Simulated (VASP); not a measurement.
Input of a VASP 6.6.1 run:

File INCAR:

```
SYSTEM = Cr
  PREC = Accurate
  ENCUT = 530
  EDIFF = 1E-6
  ISMEAR = 0
  SIGMA = 0.02
  LREAL = .FALSE.
  LASPH = .TRUE.
  NELM = 300
  ALGO = All
  ISIF = 2
  LWAVE = .FALSE.
  LCHARG = .FALSE.
  ISPIN = 2
  MAGMOM = 3 3
  LORBIT = 11
  LMAXMIX = 4
  GGA = PE
  NBANDS = 23
  GGA_COMPAT = .FALSE.
  ISEARCH = 1
  KPAR = 4
```

Contents of KPOINTS:

```
Automatic mesh
0
G
  11 11 6
  0 0 0
```

The input POSCAR:

```
Cr
1.0
    2.7140000000      0.0000000000      0.0000000000
   -1.3570000000      2.3503929459      0.0000000000
    0.0000000000      0.0000000000      4.4100000000
Cr
2
Direct
    0.6666666667      0.3333333333      0.7500000000
    0.3333333333      0.6666666667      0.2500000000
```

Potentials or basis: VASP PAW PBE potentials, release 64 (Cr_pv).

Launch:

```console
$ cat potpaw_PBE.64/Cr_pv/POTCAR > POTCAR
$ mpirun -np 4 vasp_std > vasp.out
```

Q: Predict the net moment.

A: 1.75 μB per cell.

Q: Predict the site moments.

A: Cr +0.81 μB.

Stress tensor (GPa, compression positive):
```
-26.99   0.00   0.00
  0.00 -26.99   0.00
  0.00   0.00 -23.03
```

Caveat: the cell stands under tension; an empty level that is flat over the whole mesh can mark a ghost state of the potentials, or a narrow d or f band.

Cost: the PBE single point behind this (2 atoms in its input) took 59 s on 4 MPI ranks of Intel Xeon 6975P-C (Granite Rapids). The machine was shared with other jobs.
